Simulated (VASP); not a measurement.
Here is a VASP 6.6.1 calculation.

POSCAR

```
Si2P
1.0
   -0.0172148900      3.3243538200      0.0105698700
    3.2039767000     -0.0171271100      0.0155531300
    1.5742949000      1.6407077300     -4.0183353200
Si P
2 1
Direct
    0.3573480000      0.3395950000      0.3253850000
    0.6707930000      0.6555390000      0.6647880000
    0.0261710000      0.0329050000      0.9588950000
```

File INCAR.step1:

```
ALGO = Normal
EDIFF = 1E-5
ENCUT = 550
GGA = PE
GGA_COMPAT = F
ISMEAR = -1
LASPH = T
LCHARG = F
LREAL = F
LWAVE = T
NBANDS = 14
NELM = 120
PREC = Accurate
SIGMA = 0.0461
```

Contents of INCAR.step2:

```
ALGO = Normal
EDIFF = 1E-6
ENCUT = 550
GGA_COMPAT = F
ISIF = 2
ISMEAR = -1
ISTART = 1
LASPH = T
LCHARG = T
LELF = T
LMIXTAU = T
LREAL = F
LVHAR = T
LWAVE = F
METAGGA = R2SCAN
NBANDS = 14
NELM = 120
PREC = Accurate
SIGMA = 0.0461
```

KPOINTS

```
Automatic mesh
0
Gamma
  6 6 5
  0.5 0 0.5
```

Potentials or basis: VASP PAW PBE potentials, release 64 (Si, P).

Command:

```bash
$ cat potpaw_PBE.64/Si/POTCAR potpaw_PBE.64/P/POTCAR > POTCAR
$ cp INCAR.step1 INCAR
$ mpirun -np 1 vasp_std > vasp.out
$ cp INCAR.step2 INCAR
$ mpirun -np 1 vasp_std > vasp.out
```

**Question.** Estimate the band gap on the k mesh.

**Answer.** Zero (an odd number of electrons rules out a gap without spin polarisation).

**Question.** Predict the largest force.

**Answer.** 0.173 eV/Å.

**Question.** What does it give for the pressure?

**Answer.** 0.0 GPa.

Forces on the atoms (eV/Å):
```
Si  -0.126 -0.077 -0.030
Si   0.150  0.078 -0.039
P   -0.024 -0.001  0.068
```

Caveat: the stress differs along the axes, from -7 to 6 GPa; the PAW data sets were made with another functional, which shifts forces and pressure a little; an odd number of electrons without spin polarisation forces a metal; a magnetic or distorted state may lie lower.

Timing: the r2SCAN single point behind this (3 atoms in its input) took 1.8 min (wall time) on one MPI rank of Intel Xeon 8481C. The host was shared, so the time is rough.
